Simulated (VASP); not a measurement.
SnH:

```
Sn H
1.0
     3.74259    0.00000    0.00000
     0.00000    3.74259    0.00000
     0.00000    0.00000    4.72909
Sn H
2 2
Direct
  0.00000 0.50000 0.23510
  0.50000 0.00000 0.76490
  0.00000 0.00000 0.00000
  0.50000 0.50000 0.00000
```

| Property | Result |
| --- | --- |
| Program | VASP 6.6.1 |
| Task | relaxation of cell and atoms |
| Functional | PBE |
| Potentials or basis | VASP PAW PBE potentials, release 64 (Sn_d, H) |
| Cutoff | 600 eV |
| k mesh | 4 × 4 × 4 |
| Occupations | gaussian, width 0.1 eV |
| Spin | no spin polarisation |

At the start: pressure 2.7 GPa; volume 16.56 Å³/atom.

Question: Where does the relaxation end?

Answer: Over 8 steps the energy falls by 73.6 meV/atom and the volume is 16.44 Å³/atom (-0.7 %); space group P4/nmm (No. 129, to 0.1 Å) before and after.

The path:
```tsv
step	energy change (eV)	largest force (eV/Å)	pressure (GPa)	volume (Å³)
1	0.0000	1.5131	2.71	66.24
2	-0.1890	0.7904	-0.79	68.96
3	-0.2277	0.3475	-2.58	70.79
4	-0.2804	0.1516	-1.31	68.16
5	-0.2912	0.0061	-0.28	66.49
6	-0.2912	0.0028	-0.22	66.40
7	-0.2937	0.0220	0.03	66.04
8	-0.2944	0.0392	0.23	65.78
```

Final structure:
```yaml
crystal:
  lattice:
    - [3.70829, 0.00000, 0.00000]
    - [0.00000, 3.70829, 0.00000]
    - [0.00000, 0.00000, 4.78318]
  atoms:
    - { symbol: Sn, position: [0.00000, 0.50000, 0.27308] }
    - { symbol: Sn, position: [0.50000, 0.00000, 0.72692] }
    - { symbol: H, position: [0.00000, 0.00000, 0.00000] }
    - { symbol: H, position: [0.50000, 0.50000, 0.00000] }
```

Caveat: the k points lie up to 0.42 Å⁻¹ apart in the final cell, too coarse for converged energies and pressures of a metal.

Timing: the PBE cell relaxation behind this (4 atoms in its input) needed 66 s of wall time on one MPI rank of AMD EPYC 9R45 (Zen 5). Command: `mpirun -np 1 vasp_std > vasp.out`. The host was shared, so the time is rough.
